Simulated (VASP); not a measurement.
# SiC (zincblende type) (F-43m) in VASP: single point with PBE+D4

Aim: the single point of SiC (zincblende type) with PBE+D4.

All numbers are computed with VASP 6.6.1; they aren't measurements. Logs are shortened: lines on timing, memory, paths and dates and some standing lists are left out, and cuts for length are marked.

### Step 1. The cell of the first run

Symmetry: F-43m, No. 216, cubic system. Conventional cell: a = 4.380 Å, b = 4.380 Å, c = 4.380 Å, α = 90.00°, β = 90.00°, γ = 90.00°. Within 2.5 Å of Si (site symmetry -43m) lie 4 C at 1.90 Å. Within 2.5 Å of C (site symmetry -43m) lie 4 Si at 1.90 Å.

### Step 2. Single point, PBE+D4

File INCAR:

```
PREC = Accurate
ENCUT = 600
EDIFF = 1E-6
ISMEAR = -1
SIGMA = 0.02
LREAL = False
LASPH = True
NELM = 120
ALGO = Normal
ISIF = 2
LWAVE = False
LCHARG = False
GGA = PE
IVDW = 13
NBANDS = 16
GGA_COMPAT = False
```

File KPOINTS:

```
Automatic mesh
0
Gamma
  8 6 8
```

File POSCAR:

```
SiC
1.0
   -2.1898574477      2.1898574477      0.0000000000
    0.0000000000      0.0000000000      4.3797148953
    2.1898574477      2.1898574477      0.0000000000
Si C
2 2
Direct
    0.0000000000      0.0000000000      0.0000000000
    0.5000000000      0.5000000000      0.5000000000
    0.0000000000      0.2500000000      0.5000000000
    0.5000000000      0.7500000000      0.0000000000
```

Potentials or basis: VASP PAW PBE potentials, release 64 (Si, C).

The run is started by

```sh
$ cat potpaw_PBE.64/Si/POTCAR potpaw_PBE.64/C/POTCAR > POTCAR
$ mpirun -np 1 vasp_std > vasp.out
```

OUTCAR:

```text
PREC = Accurate
   ENCUT = 600
   EDIFF = 1E-6
   ISMEAR = -1
   LREAL = False
   LASPH = True
   NELM = 120
   ISIF = 2
   GGA = PE
   IVDW = 13

 ion  position               nearest neighbor table
   1  0.000  0.000  0.000-   3 1.90   4 1.90   3 1.90   4 1.90   2 3.10   2 3.10   2 3.10   2 3.10
                             2 3.10   2 3.10   2 3.10   2 3.10
   2  0.500  0.500  0.500-   3 1.90   4 1.90   4 1.90   3 1.90   1 3.10   1 3.10   1 3.10   1 3.10
                             1 3.10   1 3.10   1 3.10   1 3.10
   3  0.000  0.250  0.500-   1 1.90   2 1.90   1 1.90   2 1.90
   4  0.500  0.750  0.000-   1 1.90   2 1.90   2 1.90   1 1.90

  LATTYP: Found a simple tetragonal cell.
 ALAT       =     3.0969261022
 C/A-ratio  =     1.4142135623

  Lattice vectors:

 A1 = (   2.1898574477,  -2.1898574477,   0.0000000000)
 A2 = (   2.1898574477,   2.1898574477,   0.0000000000)
 A3 = (   0.0000000000,   0.0000000000,   4.3797148953)

Analysis of symmetry for initial positions (statically):
=====================================================================
 Subroutine PRICEL returns following result:

  LATTYP: Found a face centered cubic cell.
 ALAT       =     4.3797148954

  Lattice vectors:

 A1 = (   2.1898574477,   0.0000000000,   2.1898574477)
 A2 = (   2.1898574477,   2.1898574477,   0.0000000000)
 A3 = (   0.0000000000,   2.1898574477,   2.1898574477)

   2 primitive cells build up your supercell.

 Routine SETGRP: Setting up the symmetry group for a
 simple tetragonal supercell.

 Subroutine GETGRP returns: Found  8 space group operations
 (whereof  8 operations were pure point group operations)
 out of a pool of 16 trial point group operations.

The static configuration has the point symmetry D_2d.

Analysis of symmetry for dynamics (positions and initial velocities):
=====================================================================
 Subroutine PRICEL returns following result:

  LATTYP: Found a face centered cubic cell.
 ALAT       =     4.3797148954

  Lattice vectors:

 A1 = (   2.1898574477,   0.0000000000,   2.1898574477)
 A2 = (   2.1898574477,   2.1898574477,   0.0000000000)
 A3 = (   0.0000000000,   2.1898574477,   2.1898574477)

   2 primitive cells build up your supercell.

 Routine SETGRP: Setting up the symmetry group for a
 simple tetragonal supercell.

 Subroutine GETGRP returns: Found  8 space group operations
 (whereof  8 operations were pure point group operations)
 out of a pool of 16 trial point group operations.

The dynamic configuration has the point symmetry D_2d.

 Subroutine INISYM returns: Found  8 space group operations
 (whereof  8 operations are pure point group operations),
 and found     2 'primitive' translations

----------------------------------------------------------------------------------------

                                     Primitive cell

  volume of cell :      21.0028

  direct lattice vectors                    reciprocal lattice vectors
     2.189857448  0.000000000  2.189857448     0.228325365 -0.228325365  0.228325365
     2.189857448  2.189857448  0.000000000     0.228325365  0.228325365 -0.228325365
     0.000000000  2.189857448  2.189857448    -0.228325365  0.228325365  0.228325365

  length of vectors
     3.096926102  3.096926102  3.096926102     0.395471132  0.395471132  0.395471132

  position of ions in fractional coordinates (direct lattice)
     0.000000000  0.000000000  0.000000000
     0.250000000  0.250000000  0.250000000

  ion indices of the primitive-cell ions
   primitive index   ion index
                 1           1
                 2           3

----------------------------------------------------------------------------------------

 KPOINTS: Automatic mesh

Automatic generation of k-mesh.
 Grid dimensions read from file:
 generate k-points for:    8    6    8

 Generating k-lattice:

  Cartesian coordinates                     Fractional coordinates (reciprocal lattice)
    -0.028540671  0.028540671  0.000000000     0.125000000  0.000000000  0.000000000
     0.000000000  0.000000000  0.038054227     0.000000000  0.166666667  0.000000000
     0.028540671  0.028540671  0.000000000     0.000000000  0.000000000  0.125000000

  Length of vectors
     0.040362603  0.038054227  0.040362603

  Shift w.r.t. Gamma in fractional coordinates (k-lattice)
     0.000000000  0.000000000  0.000000000

 Subroutine IBZKPT returns following result:
 ===========================================

 Found     60 irreducible k-points:

 Following reciprocal coordinates:
            Coordinates               Weight
  0.000000  0.000000  0.000000      1.000000
  0.125000  0.000000  0.000000      4.000000
  0.250000  0.000000  0.000000      4.000000
  0.375000  0.000000  0.000000      4.000000
  0.500000  0.000000  0.000000      2.000000
  0.000000  0.166667  0.000000      2.000000
[... 16 lines left out ...]
  0.375000  0.000000  0.125000      8.000000
  0.500000  0.000000  0.125000      4.000000
 [... further k-points ...]
   k-points           NKPTS =     60   k-points in BZ     NKDIM =     60   number of bands    NBANDS=     16
   number of dos      NEDOS =    301   number of ions     NIONS =      4
   total plane-waves  NPLWV =  28224
   dimension x,y,z NGX =    28 NGY =   36 NGZ =   28
   dimension x,y,z NGXF=    56 NGYF=   72 NGZF=   56
   ions per type =               2   2
   NGX,Y,Z   is equivalent  to a cutoff of  15.03, 13.66, 15.03 a.u.
   NGXF,Y,Z  is equivalent  to a cutoff of  30.06, 27.33, 30.06 a.u.
 SYSTEM =  unknown system
   PREC   = accura    normal or accurate (medium, high low for compatibility)
   ISTART =      0    job   : 0-new  1-cont  2-samecut
   ICHARG =      2    charge: 1-file 2-atom 10-const
   ISPIN  =      1    spin polarized calculation?
   LNONCOLLINEAR =      F non collinear calculations
   LSORBIT =      F    spin-orbit coupling
   LASPH  =      T    aspherical Exc in radial PAW
   ENCUT  =  600.0 eV  44.10 Ry    6.64 a.u.   6.19  8.75  6.19*2*pi/ulx,y,z
   NELM   =    120;   NELMIN=  2; NELMDL= -5     # of ELM steps
   EDIFF  = 0.1E-05   stopping-criterion for ELM
   LREAL  =      F    real-space projection
[... 7 lines left out ...]
   TEBEG  =    0.0;   TEEND  =   0.0 temperature during run
   PSTRESS=    0.0 pullay stress
   NELECT =      16.0000    total number of electrons
   NUPDOWN=      -1.0000    fix difference up-down
   EMIN   =  10.00;   EMAX   =-10.00  energy-range for DOS
   EFERMI =   0.00;   METHOD = LEGACY
   ISMEAR =    -1;   SIGMA  =   0.02  broadening in eV -4-tet -1-fermi 0-gaus
   EFERMI_NEDOS =   21; number of points for ismear=-14 and -15
   IALGO  =     38    algorithm
   IMIX   =      4    mixing-type and parameters
     AMIX     =   0.40;   BMIX     =  1.00
     AMIX_MAG =   1.60;   BMIX_MAG =  1.00
  volume/ion in A,a.u.               =      10.50        70.87
  Fermi-wavevector in a.u.,A,eV,Ry     =   1.186713  2.242562 19.160914  1.408287
  Thomas-Fermi vector in A             =   2.322880
   LORBIT       =      0    0 simple, 1 ext, 2 COOP (PROOUT), +10 PAW based schemes
   GGA     = PE    functional components
   LHFCALC =     F    Hartree Fock is set to
   AEXX    =    0.0000 exact exchange contribution
   IVDW    =    13    specifies the selected vdW correction
   LEPSILON=     F    determine dielectric tensor
   LRPA    =     F    only Hartree local field effects (RPA)
 non-spin polarized calculation
  energy-cutoff  :      600.00
  volume of cell :       42.01
 maximum number of plane-waves:      1432
 NGX is ok and might be reduce to    28

 number of electron      15.9999999 magnetization

 Free energy of the ion-electron system (eV)
  ---------------------------------------------------
  ext. energy  EPLUGINS =         0.00000000
  ---------------------------------------------------
  free energy    TOTEN  =       -30.12388830 eV

  energy without entropy =      -30.12388830  energy(sigma->0) =      -30.12388830

 E-fermi :   8.3398     XC(G=0): -11.2911

 val. band max:        7.9399751664   @ k =   0.0000   0.0000   0.0000
 cond. band min:       9.3109348017   @ k =   0.0000   0.0000   0.0000
 fundamental gap:      1.3709596353
 Fermi energy:         8.3398466890

 k-point     1 :       0.0000    0.0000    0.0000
  band No.  band energies     occupation
      1      -7.3467      2.00000
      2      -2.3995      2.00000
      3       0.1923      2.00000
      4       4.7841      2.00000
      5       4.7841      2.00000
      6       7.9399      2.00000
[... 8 lines left out ...]
     15      21.8005      0.00000
     16      21.8006      0.00000

 k-point     2 :       0.1250    0.0000    0.0000
  band No.  band energies     occupation
      1      -7.1455      2.00000
      2      -2.3505      2.00000
      3       0.3465      2.00000
      4       3.7650      2.00000
      5       4.9350      2.00000
      6       7.0301      2.00000
[... 8 lines left out ...]
     15      20.9850      0.00000
     16      21.1338      0.00000

 k-point     3 :       0.2500    0.0000    0.0000
  band No.  band energies     occupation
      1      -6.5506      2.00000
      2      -2.4040      2.00000
      3       0.7040      2.00000
      4       2.4724      2.00000
      5       5.2550      2.00000
      6       5.3688      2.00000
[... 8 lines left out ...]
     15      19.5734      0.00000
     16      19.6601      0.00000

 k-point     4 :       0.3750    0.0000    0.0000
  band No.  band energies     occupation
      1      -5.5941      2.00000
      2      -3.1086      2.00000
      3       1.1052      2.00000
      4       2.5743      2.00000
      5       3.4853      2.00000
      6       5.0427      2.00000
[... 8 lines left out ...]
     15      18.1128      0.00000
     16      18.8748      0.00000

 k-point     5 :       0.5000    0.0000    0.0000
  band No.  band energies     occupation
      1      -4.3622      2.00000
      2      -4.3622      2.00000
      3       2.0323      2.00000
      4       2.0323      2.00000
      5       3.6455      2.00000
      6       3.6455      2.00000
[... 8 lines left out ...]
     15      17.6589      0.00000
     16      17.6589      0.00000

 k-point     6 :       0.0000    0.1667    0.0000
  band No.  band energies     occupation
      1      -7.1676      2.00000
      2      -3.2694      2.00000
      3       1.1944      2.00000
      4       4.9301      2.00000
      5       4.9301      2.00000
      6       7.3926      2.00000
[... 8 lines left out ...]
     15      20.5035      0.00000
     16      21.2390      0.00000
[... 267 lines left out ...]
 k-point    21 :       0.1250    0.0000    0.1250
  band No.  band energies     occupation
      1      -6.9451      2.00000
      2      -2.2930      2.00000
      3       0.4923      2.00000
      4       3.9181      2.00000
      5       3.9430      2.00000
      6       6.8188      2.00000
[... 8 lines left out ...]
     15      19.3702      0.00000
     16      19.7509      0.00000

 k-point    22 :       0.2500    0.0000    0.1250
  band No.  band energies     occupation
      1      -6.3526      2.00000
      2      -2.3104      2.00000
      3       0.8095      2.00000
      4       2.6440      2.00000
      5       4.4115      2.00000
      6       5.2129      2.00000
[... 8 lines left out ...]
     15      18.2686      0.00000
     16      19.0849      0.00000

 k-point    23 :       0.3750    0.0000    0.1250
  band No.  band energies     occupation
      1      -5.4012      2.00000
      2      -2.9569      2.00000
      3       1.1436      2.00000
      4       2.7423      2.00000
      5       3.4730      2.00000
      6       5.1084      2.00000
[... 8 lines left out ...]
     15      17.8852      0.00000
     16      19.3230      0.00000

 k-point    24 :       0.5000    0.0000    0.1250
  band No.  band energies     occupation
      1      -4.1805      2.00000
      2      -4.1805      2.00000
      3       2.0395      2.00000
      4       2.0395      2.00000
      5       3.7807      2.00000
      6       3.7807      2.00000
[... 8 lines left out ...]
     15      18.8478      0.00000
     16      18.8478      0.00000

 [... further k-points ...]

------------------------ aborting loop because EDIFF is reached ----------------------------------------

  DFT-D4 for vdW energy calculation

  Edisp (eV):   -1.30088

  FORCE on cell =-STRESS in cart. coord.  units (eV):
  Direction    XX          YY          ZZ          XY          YZ          ZX
  --------------------------------------------------------------------------------------
  -------------------------------------------------------------------------------------
  Total      -1.11495    -1.11495    -1.12189     0.00000     0.00000     0.00000
  in kB     -42.52629   -42.52629   -42.79123     0.00000     0.00000     0.00000
  external pressure =      -42.61 kB  Pullay stress =        0.00 kB

 VOLUME and BASIS-vectors are now :
 -----------------------------------------------------------------------------
  energy-cutoff  :      600.00
  volume of cell :       42.01
      direct lattice vectors                 reciprocal lattice vectors
    -2.189857448  2.189857448  0.000000000    -0.228325365  0.228325365  0.000000000
     0.000000000  0.000000000  4.379714895     0.000000000  0.000000000  0.228325365
     2.189857448  2.189857448  0.000000000     0.228325365  0.228325365  0.000000000

 POSITION                                       TOTAL-FORCE (eV/Angst)
 -----------------------------------------------------------------------------------
      0.00000      0.00000      0.00000        -0.000000      0.000000     -0.000000
      0.00000      2.18986      2.18986         0.000000     -0.000000     -0.000000
      1.09493      1.09493      1.09493        -0.000000      0.000000      0.000000
     -1.09493      1.09493      3.28479        -0.000000      0.000000      0.000000
 -----------------------------------------------------------------------------------
    total drift:                               -0.000000     -0.000000      0.000000

  FREE ENERGIE OF THE ION-ELECTRON SYSTEM (eV)
  ---------------------------------------------------
  free  energy   TOTEN  =       -31.4247647975 eV

  energy  without entropy=      -31.4247647975  energy(sigma->0) =      -31.42476480
```

It took 24 s on 1 thread of Intel Xeon 8481C, shared host; peak memory 0.19 GiB.

What came out:

```yaml
Free_energy: -31.4248 eV
Pressure: -4.3 GPa
Band_gap_on_the_k_mesh: 1.37 eV
Dispersion_energy_per_atom: -0.325 eV
```

Caveat: the cell stands under tension. A k mesh can miss the band edges.
